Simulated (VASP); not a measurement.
# AlNi (Pm-3m) in VASP: further runs, part 2 of 2

VASP 6.6.1.

### Step 3. Single point, PBEsol, collinear spin, ferromagnetic start

This run uses another cell than the first one, of 12.67 Å³/atom.

INCAR reads:

```
SYSTEM = AlNi
PREC = Accurate
ENCUT = 600
EDIFF = 1E-6
ISMEAR = 1
SIGMA = 0.1
LREAL = .FALSE.
LASPH = .TRUE.
NELM = 200
ALGO = Normal
ISIF = 2
LWAVE = .FALSE.
LCHARG = .FALSE.
ISPIN = 2
MAGMOM = 0 2
LORBIT = 11
LMAXMIX = 4
GGA = PS
NBANDS = 18
GGA_COMPAT = .FALSE.
```

KPOINTS reads:

```
regular mesh
0
G
  8 8 8
  0 0 0
```

POSCAR reads:

```
AlNi
1.0
    2.9375045414      0.0000000000      0.0000000000
    0.0000000000      2.9375045414      0.0000000000
    0.0000000000      0.0000000000      2.9375045414
Al Ni
1 1
Direct
    0.0000000000      0.0000000000      0.0000000000
    0.5000000000      0.5000000000      0.5000000000
```

Potentials or basis: VASP PAW PBE potentials, release 64 (Al, Ni).

On the command line:

```
cat potpaw_PBE.64/Al/POTCAR potpaw_PBE.64/Ni/POTCAR > POTCAR
mpirun -np 1 vasp_std > vasp.out
```

OUTCAR:

```text
SYSTEM = AlNi
   PREC = Accurate
   ENCUT = 600
   EDIFF = 1E-6
   ISMEAR = 1
   LREAL = .FALSE.
   LASPH = .TRUE.
   NELM = 200
   ISIF = 2
   ISPIN = 2
   LORBIT = 11
   GGA = PS

 ion  position               nearest neighbor table
   1  0.000  0.000  0.000-   2 2.54   2 2.54   2 2.54   2 2.54   2 2.54   2 2.54   2 2.54   2 2.54

   2  0.500  0.500  0.500-   1 2.54   1 2.54   1 2.54   1 2.54   1 2.54   1 2.54   1 2.54   1 2.54

  LATTYP: Found a simple cubic cell.
 ALAT       =     2.9375045414

  Lattice vectors:

 A1 = (   2.9375045414,   0.0000000000,   0.0000000000)
 A2 = (   0.0000000000,   2.9375045414,   0.0000000000)
 A3 = (   0.0000000000,   0.0000000000,   2.9375045414)

Analysis of symmetry for initial positions (statically):
=====================================================================
 Subroutine PRICEL returns:
 Original cell was already a primitive cell.

 Routine SETGRP: Setting up the symmetry group for a
 simple cubic supercell.

 Subroutine GETGRP returns: Found 48 space group operations
 (whereof 48 operations were pure point group operations)
 out of a pool of 48 trial point group operations.

The static configuration has the point symmetry O_h .

Analysis of symmetry for dynamics (positions and initial velocities):
=====================================================================
 Subroutine PRICEL returns:
 Original cell was already a primitive cell.

 Routine SETGRP: Setting up the symmetry group for a
 simple cubic supercell.

 Subroutine GETGRP returns: Found 48 space group operations
 (whereof 48 operations were pure point group operations)
 out of a pool of 48 trial point group operations.

The dynamic configuration has the point symmetry O_h .

Analysis of structural, dynamic, and magnetic symmetry:
=====================================================================
 Subroutine PRICEL returns:
 Original cell was already a primitive cell.

 Routine SETGRP: Setting up the symmetry group for a
 simple cubic supercell.

 Subroutine GETGRP returns: Found 48 space group operations
 (whereof 48 operations were pure point group operations)
 out of a pool of 48 trial point group operations.

The overall configuration has the point symmetry O_h .

 Subroutine INISYM returns: Found 48 space group operations
 (whereof 48 operations are pure point group operations),
 and found     1 'primitive' translations

----------------------------------------------------------------------------------------

                                     Primitive cell

  volume of cell :      25.3475

  direct lattice vectors                    reciprocal lattice vectors
     2.937504541  0.000000000  0.000000000     0.340425006  0.000000000  0.000000000
     0.000000000  2.937504541  0.000000000     0.000000000  0.340425006  0.000000000
     0.000000000  0.000000000  2.937504541     0.000000000  0.000000000  0.340425006

  length of vectors
     2.937504541  2.937504541  2.937504541     0.340425006  0.340425006  0.340425006

  position of ions in fractional coordinates (direct lattice)
     0.000000000  0.000000000  0.000000000
[... 70 lines left out ...]
   ISTART =      0    job   : 0-new  1-cont  2-samecut
   ICHARG =      2    charge: 1-file 2-atom 10-const
   ISPIN  =      2    spin polarized calculation?
   LNONCOLLINEAR =      F non collinear calculations
   LSORBIT =      F    spin-orbit coupling
   LASPH  =      T    aspherical Exc in radial PAW
   ENCUT  =  600.0 eV  44.10 Ry    6.64 a.u.   5.87  5.87  5.87*2*pi/ulx,y,z
   NELM   =    200;   NELMIN=  2; NELMDL= -5     # of ELM steps
   EDIFF  = 0.1E-05   stopping-criterion for ELM
   LREAL  =      F    real-space projection
   EDIFFG = 0.1E-04   stopping-criterion for IOM
   NSW    =      0    number of steps for IOM
   IBRION =     -1    ionic relax: 0-MD 1-quasi-New 2-CG
   NFREE  =      0    steps in history (QN), initial steepest desc. (CG)
   ISIF   =      2    stress and relaxation
   ISYM   =      2    0-nonsym 1-usesym 2-fastsym
   POTIM  = 0.5000    time-step for ionic-motion
   TEBEG  =    0.0;   TEEND  =   0.0 temperature during run
   PSTRESS=    0.0 pullay stress
   NELECT =      13.0000    total number of electrons
   NUPDOWN=      -1.0000    fix difference up-down
   EMIN   =  10.00;   EMAX   =-10.00  energy-range for DOS
   EFERMI =   0.00;   METHOD = LEGACY
   ISMEAR =     1;   SIGMA  =   0.10  broadening in eV -4-tet -1-fermi 0-gaus
   EFERMI_NEDOS =   21; number of points for ismear=-14 and -15
   IALGO  =     38    algorithm
   IMIX   =      4    mixing-type and parameters
     AMIX     =   0.40;   BMIX     =  1.00
     AMIX_MAG =   1.60;   BMIX_MAG =  1.00
  volume/ion in A,a.u.               =      12.67        85.53
  Fermi-wavevector in a.u.,A,eV,Ry     =   1.310421  2.476336 23.363956  1.717202
  Thomas-Fermi vector in A             =   2.440952
   LORBIT       =     11    0 simple, 1 ext, 2 COOP (PROOUT), +10 PAW based schemes
   GGA     = PS    functional components
   LHFCALC =     F    Hartree Fock is set to
   AEXX    =    0.0000 exact exchange contribution
   IVDW    =     0    specifies the selected vdW correction
   LEPSILON=     F    determine dielectric tensor
   LRPA    =     F    only Hartree local field effects (RPA)
 spin polarized calculation
 Methfessel and Paxton  Order N= 1 SIGMA  =   0.10
  energy-cutoff  :      600.00
  volume of cell :       25.35
 maximum number of plane-waves:       876
 NGX is ok and might be reduce to    24

 number of electron      12.9999995 magnetization      -0.0125551

 number of electron      12.9999995 magnetization       0.0003776

 Free energy of the ion-electron system (eV)
  ---------------------------------------------------
  ext. energy  EPLUGINS =         0.00000000
  ---------------------------------------------------
  free energy    TOTEN  =       -11.51067589 eV

  energy without entropy =      -11.51047075  energy(sigma->0) =      -11.51060751

 E-fermi :   9.0748     XC(G=0): -11.8865

 val. band max:        8.9910664555   @ k =   0.3750   0.3750   0.1250
 cond. band min:       9.1109722550   @ k =   0.3750   0.2500   0.1250
 fundamental gap:      0.1199057995
 Fermi energy:         9.0747680054

 spin component 1

 k-point     1 :       0.0000    0.0000    0.0000
  band No.  band energies     occupation
      1      -1.5618      1.00000
      2       6.1802      1.00000
      3       6.1802      1.00000
      4       7.7196      1.00000
      5       7.7196      1.00000
      6       7.7196      1.00000
[... 493 lines left out ...]
     17      32.3194      0.00000
     18      34.7066      0.00000

 [... further k-points ...]

 spin component 2

 k-point     1 :       0.0000    0.0000    0.0000
  band No.  band energies     occupation
      1      -1.5615      1.00000
      2       6.1812      1.00000
      3       6.1812      1.00000
      4       7.7198      1.00000
      5       7.7198      1.00000
      6       7.7198      1.00000
[... 493 lines left out ...]
     17      32.3196      0.00000
     18      34.7071      0.00000

 [... further k-points ...]

------------------------ aborting loop because EDIFF is reached ----------------------------------------

  FORCE on cell =-STRESS in cart. coord.  units (eV):
  Direction    XX          YY          ZZ          XY          YZ          ZX
  --------------------------------------------------------------------------------------
  -------------------------------------------------------------------------------------
  Total       -1.7365059     -1.7365059     -1.7365059      0.0000000      0.0000000     -0.0000000
  in kB     -109.7617979   -109.7617979   -109.7617979      0.0000000      0.0000000     -0.0000000
  external PRESSURE =    -109.7617979 kB  Pullay stress =       0.0000000 kB

 VOLUME and BASIS-vectors are now :
 -----------------------------------------------------------------------------
  energy-cutoff  :      600.00
  volume of cell :       25.35
      direct lattice vectors                 reciprocal lattice vectors
     2.937504541  0.000000000  0.000000000     0.340425006  0.000000000  0.000000000
     0.000000000  2.937504541  0.000000000     0.000000000  0.340425006  0.000000000
     0.000000000  0.000000000  2.937504541     0.000000000  0.000000000  0.340425006

 POSITION                                       TOTAL-FORCE (eV/Angst)
 -----------------------------------------------------------------------------------
      0.00000      0.00000      0.00000         0.000000      0.000000      0.000000
      1.46875      1.46875      1.46875         0.000000      0.000000      0.000000
 -----------------------------------------------------------------------------------
    total drift:                                0.000000      0.000000     -0.000000

  FREE ENERGIE OF THE ION-ELECTRON SYSTEM (eV)
  ---------------------------------------------------
  free  energy   TOTEN  =       -11.5106758856 eV

  energy  without entropy=      -11.5104707540  energy(sigma->0) =      -11.51060751

 total charge

# of ion       s       p       d       tot
------------------------------------------
    1        0.378   0.390   0.000   0.767
    2        0.455   0.471   8.453   9.379
--------------------------------------------------
tot          0.833   0.861   8.453  10.147

 magnetization (x)

# of ion       s       p       d       tot
------------------------------------------
    1       -0.000   0.000   0.000   0.000
    2        0.000   0.000   0.000   0.000
--------------------------------------------------
tot          0.000   0.000   0.000   0.000
```

OSZICAR:

```text
N       E                     dE             d eps       ncg     rms          rms(c)
DAV:   1     0.483517559964E+02    0.48352E+02   -0.55216E+03  2552   0.839E+02
DAV:   2    -0.976255900512E+01   -0.58114E+02   -0.51248E+02  2658   0.175E+02
DAV:   3    -0.127904737207E+02   -0.30279E+01   -0.29659E+01  3112   0.396E+01
DAV:   4    -0.128318928199E+02   -0.41419E-01   -0.41377E-01  2942   0.406E+00
DAV:   5    -0.128327896009E+02   -0.89678E-03   -0.89673E-03  2958   0.657E-01    0.144E+01
DAV:   6    -0.164069572004E+02   -0.35742E+01   -0.53256E+01  2878   0.867E+01    0.205E+01
DAV:   7    -0.115730048685E+02    0.48340E+01   -0.14818E+01  2944   0.495E+01    0.262E+00
DAV:   8    -0.115199173052E+02    0.53088E-01   -0.63775E-01  3324   0.781E+00    0.119E+00
DAV:   9    -0.115108749131E+02    0.90424E-02   -0.57601E-02  3056   0.195E+00    0.660E-01
DAV:  10    -0.115107767804E+02    0.98133E-04   -0.87794E-04  3084   0.249E-01    0.185E-01
DAV:  11    -0.115106746575E+02    0.10212E-03   -0.65772E-04  3154   0.210E-01    0.784E-02
DAV:  12    -0.115106766466E+02   -0.19891E-05   -0.29954E-05  3284   0.456E-02    0.263E-02
DAV:  13    -0.115106758856E+02    0.76093E-06   -0.20611E-06  2594   0.144E-02
   1 F= -.11510676E+02 E0= -.11510608E+02  d E =-.205132E-03  mag=     0.0015
```

It took 18 s on 1 thread of Intel Xeon 8481C, shared host; peak memory 0.17 GiB.

Results:

| Quantity | Value |
| --- | --- |
| Free energy | -11.5107 eV |
| Pressure | -11.0 GPa |
| Net moment | 0.00 μB per cell |
| Valence electrons inside the program's atomic spheres | Al 0.77; Ni 9.38 |

Caveat: the cell stands under tension; the moments typed at the start vanished in this run; the PAW data sets were made with another functional, which shifts forces and pressure a little.

### Step 4. Single point, PBEsol, collinear spin, ferromagnetic start

This run uses another cell than the first one, of 11.96 Å³/atom.

INCAR, as its differences from that of step 3:

```diff
@@ -12,3 +12,3 @@
 LWAVE = .FALSE.
-LCHARG = .FALSE.
+LCHARG = .TRUE.
 ISPIN = 2
@@ -18,2 +18,4 @@
 GGA = PS
+LELF = .TRUE.
+LVHAR = .TRUE.
 NBANDS = 18
```

KPOINTS reads:

```
Automatic mesh
0
G
  8 8 8
  0 0 0
```

POSCAR reads:

```
AlNi
1.0
    2.8810000000      0.0000000000      0.0000000000
    0.0000000000      2.8810000000      0.0000000000
    0.0000000000      0.0000000000      2.8810000000
Al Ni
1 1
Direct
    0.0000000000      0.0000000000      0.0000000000
    0.5000000000      0.5000000000      0.5000000000
```

Potentials or basis: VASP PAW PBE potentials, release 64 (Al, Ni).

On the command line:

```
cat potpaw_PBE.64/Al/POTCAR potpaw_PBE.64/Ni/POTCAR > POTCAR
mpirun -np 1 vasp_std > vasp.out
```

OUTCAR:

```text
SYSTEM = AlNi
   PREC = Accurate
   ENCUT = 600
   EDIFF = 1E-6
   ISMEAR = 1
   LREAL = .FALSE.
   LASPH = .TRUE.
   NELM = 200
   ISIF = 2
   ISPIN = 2
   LORBIT = 11
   GGA = PS

 ion  position               nearest neighbor table
   1  0.000  0.000  0.000-   2 2.50   2 2.50   2 2.50   2 2.50   2 2.50   2 2.50   2 2.50   2 2.50

   2  0.500  0.500  0.500-   1 2.50   1 2.50   1 2.50   1 2.50   1 2.50   1 2.50   1 2.50   1 2.50

  LATTYP: Found a simple cubic cell.
 ALAT       =     2.8810000000

  Lattice vectors:

 A1 = (   2.8810000000,   0.0000000000,   0.0000000000)
 A2 = (   0.0000000000,   2.8810000000,   0.0000000000)
 A3 = (   0.0000000000,   0.0000000000,   2.8810000000)
[... 1226 lines left out ...]
 -----------------------------------------------------------------------------
  energy-cutoff  :      600.00
  volume of cell :       23.91
      direct lattice vectors                 reciprocal lattice vectors
     2.881000000  0.000000000  0.000000000     0.347101701  0.000000000  0.000000000
     0.000000000  2.881000000  0.000000000     0.000000000  0.347101701  0.000000000
     0.000000000  0.000000000  2.881000000     0.000000000  0.000000000  0.347101701

 POSITION                                       TOTAL-FORCE (eV/Angst)
 -----------------------------------------------------------------------------------
      0.00000      0.00000      0.00000         0.000000      0.000000      0.000000
      1.44050      1.44050      1.44050         0.000000      0.000000      0.000000
 -----------------------------------------------------------------------------------
    total drift:                                0.000000      0.000000     -0.000000

  FREE ENERGIE OF THE ION-ELECTRON SYSTEM (eV)
  ---------------------------------------------------
  free  energy   TOTEN  =       -11.5761229167 eV

  energy  without entropy=      -11.5761060681  energy(sigma->0) =      -11.57611730

 total charge

# of ion       s       p       d       tot
------------------------------------------
    1        0.383   0.415   0.000   0.797
    2        0.478   0.519   8.480   9.477
--------------------------------------------------
tot          0.860   0.934   8.480  10.274

 magnetization (x)

# of ion       s       p       d       tot
------------------------------------------
    1       -0.000   0.000   0.000  -0.000
    2        0.000   0.000   0.000   0.000
--------------------------------------------------
tot          0.000   0.000   0.000   0.000
```

OSZICAR:

```text
N       E                     dE             d eps       ncg     rms          rms(c)
DAV:   1     0.489019003759E+02    0.48902E+02   -0.55300E+03  2600   0.854E+02
DAV:   2    -0.992490920663E+01   -0.58827E+02   -0.52061E+02  2722   0.177E+02
DAV:   3    -0.129061461830E+02   -0.29812E+01   -0.29227E+01  3136   0.393E+01
DAV:   4    -0.129459387833E+02   -0.39793E-01   -0.39754E-01  2914   0.400E+00
DAV:   5    -0.129467309769E+02   -0.79219E-03   -0.79214E-03  2958   0.618E-01    0.148E+01
DAV:   6    -0.161442014725E+02   -0.31975E+01   -0.50337E+01  2900   0.866E+01    0.196E+01
DAV:   7    -0.116221506036E+02    0.45221E+01   -0.14583E+01  2928   0.496E+01    0.226E+00
DAV:   8    -0.115860015824E+02    0.36149E-01   -0.51460E-01  3286   0.712E+00    0.123E+00
DAV:   9    -0.115757922162E+02    0.10209E-01   -0.57831E-02  3054   0.202E+00    0.720E-01
DAV:  10    -0.115759863510E+02   -0.19413E-03   -0.12075E-03  3224   0.334E-01    0.248E-01
DAV:  11    -0.115761250017E+02   -0.13865E-03   -0.14527E-03  3420   0.347E-01    0.786E-02
DAV:  12    -0.115761236466E+02    0.13551E-05   -0.34116E-05  3220   0.482E-02    0.345E-02
DAV:  13    -0.115761229167E+02    0.72992E-06   -0.31776E-06  2688   0.156E-02
   1 F= -.11576123E+02 E0= -.11576117E+02  d E =-.168486E-04  mag=     0.0004
```

Wall time 17 s (1 thread of Intel Xeon 8481C, shared host); peak memory 0.17 GiB.

What came out:

```
Free energy                                           : -11.5761 eV
Pressure                                              : -2.7 GPa
Net moment                                            : 0.00 μB per cell
Valence electrons inside the program's atomic spheres : Al 0.80; Ni 9.48
```

Levels at points of the mesh, in eV from the Fermi level:
Spin up:
```csv
k point,band 4,band 5,band 6,band 7,band 8,band 9,band 10,band 11
"(0.00, 0.00, 0.00)",-1.48,-1.48,-1.48,5.57,5.57,5.57,8.21,8.21
"(0.50, 0.00, 0.00)",-2.18,-2.18,-1.39,-0.58,8.37,10.06,10.06,10.97
"(0.50, 0.50, 0.00)",-2.81,-2.01,-2.01,-0.95,1.53,2.57,12.36,15.20
"(0.50, 0.50, 0.50)",-0.92,-0.92,2.05,2.05,2.05,3.80,4.54,4.54
```
Spin down:
| k point | band 3 | band 4 | band 5 | band 6 | band 7 | band 8 | band 9 | band 10 | band 11 | band 12 |
| --- | --- | --- | --- | --- | --- | --- | --- | --- | --- | --- |
| (0.00, 0.00, 0.00) | -3.17 | -1.48 | -1.48 | -1.48 | 5.57 | 5.57 | 5.57 | 8.21 | 8.21 | 13.80 |
| (0.50, 0.00, 0.00) | -2.69 | -2.18 | -2.18 | -1.39 | -0.58 | 8.37 | 10.06 | 10.06 | 10.97 | 10.97 |
| (0.50, 0.50, 0.00) | -2.81 | -2.81 | -2.01 | -2.01 | -0.95 | 1.53 | 2.57 | 12.36 | 15.20 | 15.20 |
| (0.50, 0.50, 0.50) | -4.03 | -0.92 | -0.92 | 2.05 | 2.05 | 2.05 | 3.80 | 4.54 | 4.54 | 4.54 |

Caveat: the moments typed at the start vanished in this run; the PAW data sets were made with another functional, which shifts forces and pressure a little.
